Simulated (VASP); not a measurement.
# TiSi2 (Fddd) in VASP: notebook

Runs on TiSi2. Level: PBE. Tasks: single point.

All numbers are computed with VASP 6.6.1; they aren't measurements. Logs are shortened: lines on timing, memory, paths and dates and some standing lists are left out, and cuts for length are marked.

## (1) The cell of the first run

The structure is orthorhombic, space group Fddd (No. 70). The conventional cell has a = 4.676 Å, b = 8.068 Å, c = 8.349 Å, α = 90.00°, β = 90.00°, γ = 90.00°. Ti (site symmetry 222) has 10 Si at 2.48 to 2.70 Å and 4 Ti at 3.13 Å within 3.3 Å. Within 3.3 Å of Si (site symmetry 2) lie 5 Ti at 2.48 to 2.70 Å and 9 Si at 2.49 to 3.13 Å.

## (2) Single point, PBE

Input file INCAR:

```
SYSTEM = TiSi2
  PREC = Accurate
  ENCUT = 520
  EDIFF = 1E-7
  ISMEAR = 0
  SIGMA = 0.05
  LREAL = .False.
  LASPH = .True.
  NELM = 60
  ALGO = Normal
  ISIF = 2
  LWAVE = .False.
  LCHARG = .True.
  GGA = PE
  LELF = .True.
  LVHAR = .True.
  NBANDS = 29
```

Input file KPOINTS:

```
Automatic mesh
0
Gamma
  10 10 10
  0 0 0
```

Input file POSCAR:

```
TiSi2
1.0
    2.3377822484      4.0339355957      0.0000000000
    2.3377822484     -4.0339355957      0.0000000000
   -2.3377822484      0.0000000000     -4.1745062023
Ti Si
2 4
Direct
    0.7500000000      0.2500000000      0.5000000000
    0.5000000000      0.5000000000      0.0000000000
    0.0830000000      0.9170000000      0.5000000000
    0.4170000000      0.5830000000      0.5000000000
    0.1670000000      0.8330000000      0.0000000000
    0.8330000000      0.1670000000      0.0000000000
```

Potentials or basis: VASP PAW PBE potentials, release 64 (Ti_sv, Si).

The run is started by

```sh
> cat potpaw_PBE.64/Ti_sv/POTCAR potpaw_PBE.64/Si/POTCAR > POTCAR
> mpirun -np 1 vasp_std > vasp.out
```

OUTCAR:

```text
SYSTEM = TiSi2
   PREC = Accurate
   ENCUT = 520
   EDIFF = 1E-7
   ISMEAR = 0
   LREAL = .False.
   LASPH = .True.
   NELM = 60
   ISIF = 2
   GGA = PE

 ion  position               nearest neighbor table
   1  0.750  0.250  0.500-   5 2.48   6 2.48   6 2.48   5 2.48   4 2.69   3 2.69   4 2.70   4 2.70
                             3 2.70   3 2.70
   2  0.500  0.500  0.000-   3 2.48   4 2.48   4 2.48   3 2.48   5 2.69   6 2.69   6 2.70   5 2.70
                             5 2.70   6 2.70
   3  0.083  0.917  0.500-   2 2.48   2 2.48   5 2.49   5 2.49   1 2.69   4 2.69   4 2.69   4 2.69
                             1 2.70   1 2.70   6 3.13   6 3.13   6 3.13   6 3.13
   4  0.417  0.583  0.500-   2 2.48   2 2.48   6 2.49   6 2.49   1 2.69   3 2.69   3 2.69   3 2.69
                             1 2.70   1 2.70   5 3.13   5 3.13   5 3.13   5 3.13
   5  0.167  0.833  0.000-   1 2.48   1 2.48   3 2.49   3 2.49   2 2.69   6 2.69   6 2.69   6 2.69
                             2 2.70   2 2.70   4 3.13   4 3.13   4 3.13   4 3.13
   6  0.833  0.167  0.000-   1 2.48   1 2.48   4 2.49   4 2.49   2 2.69   5 2.69   5 2.69   5 2.69
                             2 2.70   2 2.70   3 3.13   3 3.13   3 3.13   3 3.13

  LATTYP: Found a face centered orthorhombic cell.
 ALAT       =     4.6755644968
 B/A-ratio  =     1.7255394930
 C/A-ratio  =     1.7856693904

  Lattice vectors:

 A1 = (   0.0000000000,  -4.0339355957,  -4.1745062023)
 A2 = (   2.3377822484,   0.0000000000,  -4.1745062023)
 A3 = (   2.3377822484,  -4.0339355957,   0.0000000000)

Analysis of symmetry for initial positions (statically):
=====================================================================
 Subroutine PRICEL returns:
 Original cell was already a primitive cell.

 Routine SETGRP: Setting up the symmetry group for a
 face centered orthorhombic supercell.

 Subroutine GETGRP returns: Found  8 space group operations
 (whereof  4 operations were pure point group operations)
 out of a pool of  8 trial point group operations.

The static configuration has the point symmetry D_2 .
 The point group associated with its full space group is D_2h.

Analysis of symmetry for dynamics (positions and initial velocities):
=====================================================================
 Subroutine PRICEL returns:
 Original cell was already a primitive cell.

 Routine SETGRP: Setting up the symmetry group for a
 face centered orthorhombic supercell.

 Subroutine GETGRP returns: Found  8 space group operations
 (whereof  4 operations were pure point group operations)
 out of a pool of  8 trial point group operations.

The dynamic configuration has the point symmetry D_2 .
 The point group associated with its full space group is D_2h.

 Subroutine INISYM returns: Found  8 space group operations
 (whereof  4 operations are pure point group operations),
 and found     1 'primitive' translations

----------------------------------------------------------------------------------------

                                     Primitive cell

  volume of cell :      78.7351

  direct lattice vectors                    reciprocal lattice vectors
     2.337782248  4.033935596  0.000000000     0.213877918  0.123948434 -0.119774645
     2.337782248 -4.033935596  0.000000000     0.213877918 -0.123948434 -0.119774645
    -2.337782248  0.000000000 -4.174506202     0.000000000  0.000000000 -0.239549291

  length of vectors
     4.662388040  4.662388040  4.784530058     0.274686992  0.274686992  0.239549291

  position of ions in fractional coordinates (direct lattice)
     0.750000000  0.250000000  0.500000000
     0.500000000  0.500000000  0.000000000
     0.083000000  0.917000000  0.500000000
     0.417000000  0.583000000  0.500000000
     0.167000000  0.833000000  0.000000000
     0.833000000  0.167000000  0.000000000

  ion indices of the primitive-cell ions
   primitive index   ion index
                 1           1
                 2           2
                 3           3
                 4           4
                 5           5
                 6           6

----------------------------------------------------------------------------------------

 KPOINTS: Automatic mesh

Automatic generation of k-mesh.
 Grid dimensions read from file:
 generate k-points for:   10   10   10

 Generating k-lattice:

  Cartesian coordinates                     Fractional coordinates (reciprocal lattice)
     0.021387792  0.012394843 -0.011977465     0.100000000  0.000000000  0.000000000
     0.021387792 -0.012394843 -0.011977465     0.000000000  0.100000000  0.000000000
     0.000000000  0.000000000 -0.023954929     0.000000000  0.000000000  0.100000000

  Length of vectors
     0.027468699  0.027468699  0.023954929

  Shift w.r.t. Gamma in fractional coordinates (k-lattice)
     0.000000000  0.000000000  0.000000000

 Subroutine IBZKPT returns following result:
 ===========================================

 Found    171 irreducible k-points:

 Following reciprocal coordinates:
            Coordinates               Weight
  0.000000  0.000000  0.000000      1.000000
  0.100000  0.000000  0.000000      8.000000
  0.200000  0.000000  0.000000      8.000000
  0.300000  0.000000  0.000000      8.000000
  0.400000  0.000000 -0.000000      8.000000
  0.500000  0.000000 -0.000000      4.000000
[... 16 lines left out ...]
  0.300000  0.300000  0.000000      4.000000
  0.400000  0.300000  0.000000      8.000000
 [... further k-points ...]
   k-points           NKPTS =    171   k-points in BZ     NKDIM =    171   number of bands    NBANDS=     29
   number of dos      NEDOS =    301   number of ions     NIONS =      6
   total plane-waves  NPLWV =  46656
   dimension x,y,z NGX =    36 NGY =   36 NGZ =   36
   dimension x,y,z NGXF=    72 NGYF=   72 NGZF=   72
   ions per type =               2   4
   NGX,Y,Z   is equivalent  to a cutoff of  12.84, 12.84, 12.51 a.u.
   NGXF,Y,Z  is equivalent  to a cutoff of  25.67, 25.67, 25.02 a.u.
 SYSTEM =  TiSi2
   PREC   = accura    normal or accurate (medium, high low for compatibility)
   ISTART =      0    job   : 0-new  1-cont  2-samecut
   ICHARG =      2    charge: 1-file 2-atom 10-const
   ISPIN  =      1    spin polarized calculation?
   LNONCOLLINEAR =      F non collinear calculations
   LSORBIT =      F    spin-orbit coupling
   LASPH  =      T    aspherical Exc in radial PAW
   ENCUT  =  520.0 eV  38.22 Ry    6.18 a.u.   8.67  8.67  8.90*2*pi/ulx,y,z
   NELM   =     60;   NELMIN=  2; NELMDL= -5     # of ELM steps
   EDIFF  = 0.1E-06   stopping-criterion for ELM
   LREAL  =      F    real-space projection
   EDIFFG = 0.1E-05   stopping-criterion for IOM
   NSW    =      0    number of steps for IOM
   IBRION =     -1    ionic relax: 0-MD 1-quasi-New 2-CG
   NFREE  =      0    steps in history (QN), initial steepest desc. (CG)
   ISIF   =      2    stress and relaxation
   ISYM   =      2    0-nonsym 1-usesym 2-fastsym
   POTIM  = 0.5000    time-step for ionic-motion
   TEBEG  =    0.0;   TEEND  =   0.0 temperature during run
   PSTRESS=    0.0 pullay stress
   NELECT =      40.0000    total number of electrons
   NUPDOWN=      -1.0000    fix difference up-down
   EMIN   =  10.00;   EMAX   =-10.00  energy-range for DOS
   EFERMI =   0.00;   METHOD = LEGACY
   ISMEAR =     0;   SIGMA  =   0.05  broadening in eV -4-tet -1-fermi 0-gaus
   EFERMI_NEDOS =   21; number of points for ismear=-14 and -15
   IALGO  =     38    algorithm
   IMIX   =      4    mixing-type and parameters
     AMIX     =   0.40;   BMIX     =  1.00
     AMIX_MAG =   1.60;   BMIX_MAG =  1.00
  volume/ion in A,a.u.               =      13.12        88.56
  Fermi-wavevector in a.u.,A,eV,Ry     =   1.306288  2.468526 23.216807  1.706387
  Thomas-Fermi vector in A             =   2.437100
   LORBIT       =      0    0 simple, 1 ext, 2 COOP (PROOUT), +10 PAW based schemes
   GGA     = PE    functional components
   LHFCALC =     F    Hartree Fock is set to
   AEXX    =    0.0000 exact exchange contribution
   IVDW    =     0    specifies the selected vdW correction
   LEPSILON=     F    determine dielectric tensor
   LRPA    =     F    only Hartree local field effects (RPA)
 non-spin polarized calculation
 Gauss-broadening in eV      SIGMA  =   0.05
  energy-cutoff  :      520.00
  volume of cell :       78.74
 maximum number of plane-waves:      2148
   NGX = 17   NGY = 17   NGZ = 17

 number of electron      39.9999995 magnetization

 Free energy of the ion-electron system (eV)
  ---------------------------------------------------
  ext. energy  EPLUGINS =         0.00000000
  ---------------------------------------------------
  free energy    TOTEN  =       -40.45275470 eV

  energy without entropy =      -40.45062727  energy(sigma->0) =      -40.45169099

 E-fermi :  10.9613     XC(G=0): -12.0219

 val. band max:       10.9599929316   @ k =  -0.2000  -0.2000   0.2000
 cond. band min:      10.9624496442   @ k =  -0.2000  -0.3000   0.1000
 fundamental gap:      0.0024567126
 Fermi energy:        10.9613086181

 k-point     1 :       0.0000    0.0000    0.0000
  band No.  band energies     occupation
      1     -45.0669      2.00000
      2     -45.0285      2.00000
      3     -21.5035      2.00000
      4     -21.4696      2.00000
      5     -21.3828      2.00000
      6     -21.3648      2.00000
[... 21 lines left out ...]
     28      15.0774      0.00000
     29      15.1745      0.00000

 k-point     2 :       0.1000    0.0000    0.0000
  band No.  band energies     occupation
      1     -45.0662      2.00000
      2     -45.0292      2.00000
      3     -21.5028      2.00000
      4     -21.4696      2.00000
      5     -21.3861      2.00000
      6     -21.3649      2.00000
[... 21 lines left out ...]
     28      14.9309      0.00000
     29      15.0331      0.00000

 k-point     3 :       0.2000    0.0000    0.0000
  band No.  band energies     occupation
      1     -45.0641      2.00000
      2     -45.0312      2.00000
      3     -21.5018      2.00000
      4     -21.4686      2.00000
      5     -21.3956      2.00000
      6     -21.3644      2.00000
[... 638 lines left out ...]
      5     -21.4072      2.00000
      6     -21.3734      2.00000
[... 21 lines left out ...]
     28      15.1787      0.00000
     29      15.4248      0.00000

 k-point    24 :       0.4000    0.3000    0.0000
  band No.  band energies     occupation
      1     -45.0520      2.00000
      2     -45.0430      2.00000
      3     -21.4864      2.00000
      4     -21.4695      2.00000
      5     -21.4123      2.00000
      6     -21.3769      2.00000
[... 21 lines left out ...]
     28      15.0740      0.00000
     29      15.4305      0.00000

 [... further k-points ...]

------------------------ aborting loop because EDIFF is reached ----------------------------------------

  FORCE on cell =-STRESS in cart. coord.  units (eV):
  Direction    XX          YY          ZZ          XY          YZ          ZX
  --------------------------------------------------------------------------------------
  -------------------------------------------------------------------------------------
  Total        6.6152349      5.3130227      7.2185800      0.0000000      0.0000000      0.0000000
  in kB      134.6132245    108.1145473    146.8906767      0.0000000      0.0000000      0.0000000
  external PRESSURE =     129.8728162 kB  Pullay stress =       0.0000000 kB

 VOLUME and BASIS-vectors are now :
 -----------------------------------------------------------------------------
  energy-cutoff  :      520.00
  volume of cell :       78.74
      direct lattice vectors                 reciprocal lattice vectors
     2.337782248  4.033935596  0.000000000     0.213877918  0.123948434 -0.119774645
     2.337782248 -4.033935596  0.000000000     0.213877918 -0.123948434 -0.119774645
    -2.337782248  0.000000000 -4.174506202     0.000000000  0.000000000 -0.239549291

 POSITION                                       TOTAL-FORCE (eV/Angst)
 -----------------------------------------------------------------------------------
      1.16889      2.01697     -2.08725        -0.000000     -0.000000     -0.000000
      2.33778      0.00000      0.00000        -0.000000      0.000000     -0.000000
      1.16889     -3.36430     -2.08725        -0.000000      0.217251     -0.000000
      1.16889     -0.66963     -2.08725         0.000000     -0.217251     -0.000000
      2.33778     -2.68660      0.00000         0.000000     -0.217251     -0.000000
      2.33778      2.68660      0.00000         0.000000      0.217251      0.000000
 -----------------------------------------------------------------------------------
    total drift:                                0.000000      0.000000     -0.000000

  FREE ENERGIE OF THE ION-ELECTRON SYSTEM (eV)
  ---------------------------------------------------
  free  energy   TOTEN  =       -40.4527547036 eV

  energy  without entropy=      -40.4506272709  energy(sigma->0) =      -40.45169099
```

It took 13 min on 1 thread of Intel Xeon 8259CL, shared host; peak memory 0.44 GiB.

What came out:

```
Free energy            : -40.4528 eV
Pressure               : 13.0 GPa
Largest force          : 0.217 eV/Å
Band gap on the k mesh : zero (bands 20 and 21 overlap by 1.98 eV)
```

Forces in eV/Å, atoms in the order of the input:
```
Ti   0.000  0.000  0.000
Ti   0.000  0.000  0.000
Si   0.000  0.217  0.000
Si   0.000 -0.217  0.000
Si   0.000 -0.217  0.000
Si   0.000  0.217  0.000
```

Caveat: the cell stands under pressure.

## (3) Single point, PBE

This run uses another cell than the first one, of 13.96 Å³/atom.

Input file INCAR:

```
  PREC = Accurate
  ENCUT = 520
  EDIFF = 1E-7
  ISMEAR = 0
  SIGMA = 0.05
  LREAL = F
  LASPH = T
  NELM = 100
  ALGO = Normal
  ISIF = 2
  LWAVE = F
  LCHARG = F
  GGA = PE
  NBANDS = 29
```

Input file KPOINTS:

```
Automatic mesh
0
Gamma
  10 10 10
```

POSCAR: that of step 2 with these lines changed.

```diff
@@ -2,5 +2,5 @@
 1.0
-    2.3377822484      4.0339355957      0.0000000000
-    2.3377822484     -4.0339355957      0.0000000000
-   -2.3377822484      0.0000000000     -4.1745062023
+    2.3865000000      4.1180000000      0.0000000000
+    2.3865000000     -4.1180000000      0.0000000000
+   -2.3865000000      0.0000000000     -4.2615000000
 Ti Si
```

Potentials or basis: VASP PAW PBE potentials, release 64 (Ti_sv, Si).

The run is started by

```sh
> cat potpaw_PBE.64/Ti_sv/POTCAR potpaw_PBE.64/Si/POTCAR > POTCAR
> mpirun -np 1 vasp_std > vasp.out
```

OUTCAR:

```text
PREC = Accurate
   ENCUT = 520
   EDIFF = 1E-7
   ISMEAR = 0
   LREAL = F
   LASPH = T
   NELM = 100
   ISIF = 2
   GGA = PE

 ion  position               nearest neighbor table
   1  0.750  0.250  0.500-   5 2.54   6 2.54   6 2.54   5 2.54   4 2.74   3 2.74   4 2.75   4 2.75
                             3 2.75   3 2.75
   2  0.500  0.500  0.000-   3 2.54   4 2.54   4 2.54   3 2.54   5 2.74   6 2.74   6 2.75   5 2.75
                             5 2.75   6 2.75
   3  0.083  0.917  0.500-   2 2.54   2 2.54   5 2.54   5 2.54   1 2.74   4 2.75   4 2.75   4 2.75
                             1 2.75   1 2.75
   4  0.417  0.583  0.500-   2 2.54   2 2.54   6 2.54   6 2.54   1 2.74   3 2.75   3 2.75   3 2.75
                             1 2.75   1 2.75
   5  0.167  0.833  0.000-   1 2.54   1 2.54   3 2.54   3 2.54   2 2.74   6 2.75   6 2.75   6 2.75
                             2 2.75   2 2.75
   6  0.833  0.167  0.000-   1 2.54   1 2.54   4 2.54   4 2.54   2 2.74   5 2.75   5 2.75   5 2.75
                             2 2.75   2 2.75

  LATTYP: Found a face centered orthorhombic cell.
 ALAT       =     4.7730000000
 B/A-ratio  =     1.7255394930
 C/A-ratio  =     1.7856693903

  Lattice vectors:

[... 193 lines left out ...]
 Fermi energy:        10.2070140087

 k-point     1 :       0.0000    0.0000    0.0000
  band No.  band energies     occupation
      1     -46.0380      2.00000
      2     -46.0092      2.00000
      3     -22.4259      2.00000
      4     -22.4099      2.00000
      5     -22.3307      2.00000
      6     -22.3158      2.00000
[... 757 lines left out ...]
     28      14.0788      0.00000
     29      14.3202      0.00000

 [... further k-points ...]

------------------------ aborting loop because EDIFF is reached ----------------------------------------

  FORCE on cell =-STRESS in cart. coord.  units (eV):
  Direction    XX          YY          ZZ          XY          YZ          ZX
  --------------------------------------------------------------------------------------
  -------------------------------------------------------------------------------------
  Total        1.5387405      0.8992469      1.0549704      0.0000000      0.0000000      0.0000000
  in kB       29.4330786     17.2008248     20.1795096      0.0000000      0.0000000      0.0000000
  external PRESSURE =      22.2711377 kB  Pullay stress =       0.0000000 kB

 VOLUME and BASIS-vectors are now :
 -----------------------------------------------------------------------------
  energy-cutoff  :      520.00
  volume of cell :       83.76
      direct lattice vectors                 reciprocal lattice vectors
     2.386500000  4.118000000  0.000000000     0.209511837  0.121418164 -0.117329579
     2.386500000 -4.118000000  0.000000000     0.209511837 -0.121418164 -0.117329579
    -2.386500000  0.000000000 -4.261500000     0.000000000  0.000000000 -0.234659158

 POSITION                                       TOTAL-FORCE (eV/Angst)
 -----------------------------------------------------------------------------------
      1.19325      2.05900     -2.13075         0.000000      0.000000     -0.000000
      2.38650      0.00000      0.00000         0.000000     -0.000000     -0.000000
      1.19325     -3.43441     -2.13075        -0.000000      0.199528     -0.000000
      1.19325     -0.68359     -2.13075         0.000000     -0.199528      0.000000
      2.38650     -2.74259      0.00000        -0.000000     -0.199528     -0.000000
      2.38650      2.74259      0.00000         0.000000      0.199528     -0.000000
 -----------------------------------------------------------------------------------
    total drift:                                0.000000      0.000000     -0.000000

  FREE ENERGIE OF THE ION-ELECTRON SYSTEM (eV)
  ---------------------------------------------------
  free  energy   TOTEN  =       -40.6836987367 eV

  energy  without entropy=      -40.6814360912  energy(sigma->0) =      -40.68256741
```

Run time: 12 min. Hardware: 1 thread of Intel Xeon 8259CL, shared host; peak memory 0.45 GiB.

Results:

```
Free energy            : -40.6837 eV
Pressure               : 2.2 GPa
Largest force          : 0.200 eV/Å
Band gap on the k mesh : zero (bands 20 and 21 overlap by 1.86 eV)
```

Forces on the atoms (eV/Å):
```
Ti   0.000  0.000  0.000
Ti   0.000  0.000  0.000
Si   0.000  0.200  0.000
Si   0.000 -0.200  0.000
Si   0.000 -0.200  0.000
Si   0.000  0.200  0.000
```

Levels at points of the mesh, in eV from the Fermi level:
```csv
k point,band 18,band 19,band 20,band 21,band 22,band 23
"(0.00, 0.00, 0.00)",-1.94,-1.71,-1.50,-0.92,2.03,3.21
"(0.50, 0.00, 0.00)",-1.08,-0.04,0.18,1.05,1.36,1.78
"(0.50, 0.50, 0.00)",-2.40,-0.84,-0.84,1.27,1.27,3.29
"(0.00, 0.00, 0.50)",-1.60,-1.02,-1.02,0.82,0.82,3.23
"(0.50, 0.50, 0.50)",-1.25,-0.65,-0.65,0.94,0.94,2.29
```

(Part 1 of 2 ends here.)
